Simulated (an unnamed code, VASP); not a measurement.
# Two plane-wave programs on Al3Ni2

```
Al Ni
1.0
     4.00314    0.00000    0.00000
    -2.00157    3.46682    0.00000
     0.19438    0.00000    4.85946
Al Ni
3 2
Direct
  0.00000 0.00000 0.00000
  0.33486 0.66717 0.64780
  0.66514 0.33283 0.35220
  0.33130 0.66677 0.14555
  0.66870 0.33323 0.85445
```

Change from the starting cell: shear of c along a, cell held, atoms relaxed: +4.0 %.

Alike in both runs: functional PBEsol; k mesh 12 × 12 × 8; occupations gaussian, width 0.1 eV; no spin polarisation.

The unnamed code relaxed the structure, and its values are those at the end. VASP's run is a single point on that final structure, the one shown.

|  | VASP | unnamed code |
| --- | --- | --- |
| version | VASP 6.6.1 | unnamed code |
| potentials or method | VASP PAW PBE potentials, release 64 (Al, Ni) | scalar-relativistic, plane waves, PAW |
| plane-wave cutoff (eV) | 520 | 420 |
| valence electrons in the cell | 29 | 45 |

```csv
,VASP,unnamed code,unnamed code less VASP
gap on the k mesh at the Fermi level (eV),none,none,-
pressure (GPa),0.3,0.1,-0.19
rms of the force components (eV/Å),0.005,0.001,-0.0041
```

VASP's potentials were made for PBE, not for PBEsol. A gap of «none» marks a metal or a gap that the smearing closes. VASP's potentials hold 29 valence electrons a cell and the unnamed code's 45, so a difference there can come from the potentials and not from the codes. The unnamed code's warnings: stress scf threshold loose.

Run times:

|  | unnamed code | VASP |
| --- | --- | --- |
| wall time | 144 s | not given |
| run on | 1 thread | 1 core |
| processor | Intel Xeon Platinum 8259CL (Skylake/Cascade Lake) | Intel Xeon Platinum 8488C (Sapphire Rapids) |
| launch command | `dft run input.yaml --threads 1 --pin off --max-ram 2560MiB --backend cpu --events-out ev --progress --plain --runs-dir out` | `mpirun -np 1 vasp_std > vasp.out` |

Each time is that of a single run on a shared host, so it is rough. The unnamed code's time covers its whole relaxation, of 3 steps. The unnamed code was a development build. These times show the scale of the cost.
